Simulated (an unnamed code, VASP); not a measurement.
**One calculation of Ca, two programs**

File INCAR:

```
SYSTEM = Ca
ALGO = Fast ; EDIFF = 1E-6
ENCUT = 520 ; ISIF = 2
ISMEAR = 0 ; LASPH = .True.
LCHARG = .False. ; LREAL = .False.
LWAVE = .False. ; NBANDS = 11
NELM = 60 ; PREC = Accurate
SIGMA = 0.15
```

The input KPOINTS:

```
k-points
0
Gamma
  14 14 14
  0 0 0
```

POSCAR

```
Ca
1.0
    0.0000000000      2.7942000000      2.7942000000
    2.8500840000      0.0000000000      2.7942000000
    2.8500840000      2.7942000000      0.0000000000
Ca
1
Direct
    0.0000000000      0.0000000000      0.0000000000
```

Input for the unnamed code:

```yaml
crystal:
  lattice:
    - [0.0, 2.7942, 2.7942]
    - [2.850084, 0.0, 2.7942]
    - [2.850084, 2.7942, 0.0]
  atoms:
    - { symbol: Ca, position: [0.0, 0.0, 0.0] }
basis:
  ecutwfc: 420
kpoints:
  mp_grid: { grid: [14, 14, 14] }
hamiltonian:
  xc: lda
scf:
  occupations: { method: gaussian, width: 0.15 }
output:
  forces: true
  stress: true
  eigenvalues: true
```

Change from the starting cell: strain +0.0200 x Voigt [1, 0, 0, 0, 0, 0], atoms carried along.

Alike in both runs: task single point; functional LDA; k mesh 14 × 14 × 14; occupations gaussian, width 0.15 eV; no spin polarisation.

|  | VASP | unnamed code |
| --- | --- | --- |
| version | VASP 6.6.1 | unnamed code |
| potentials or method | VASP PAW LDA potentials, release 64 (Ca_sv) | scalar-relativistic, plane waves, PAW |
| plane-wave cutoff (eV) | 520 | 420 |
| valence electrons in the cell | 10 | 10 |

```tsv
	VASP	unnamed code	unnamed code less VASP
gap on the k mesh at the Fermi level (eV)	none	none	-
pressure (GPa)	-2.4	-2.4	-0.01
traceless stress, the component that is largest in VASP (GPa)	-0.11	-0.11	-0.001
```

LDA's correlation is that of Perdew and Zunger in VASP and of Perdew and Wang (1992) in the unnamed code. A gap of «none» marks a metal or a gap that the smearing closes.

How long it took:

- unnamed code: 4.9 s of wall time on 1 thread (processor not recorded), started by `dft run input.yaml --threads 1 --pin off --max-ram 1228MiB --backend cpu --events-out ev --progress --plain --runs-dir out`.

Each run was timed once on a host shared with other jobs, which can slow it. A run may also have computed things that aren't shown. The unnamed code was a development build.
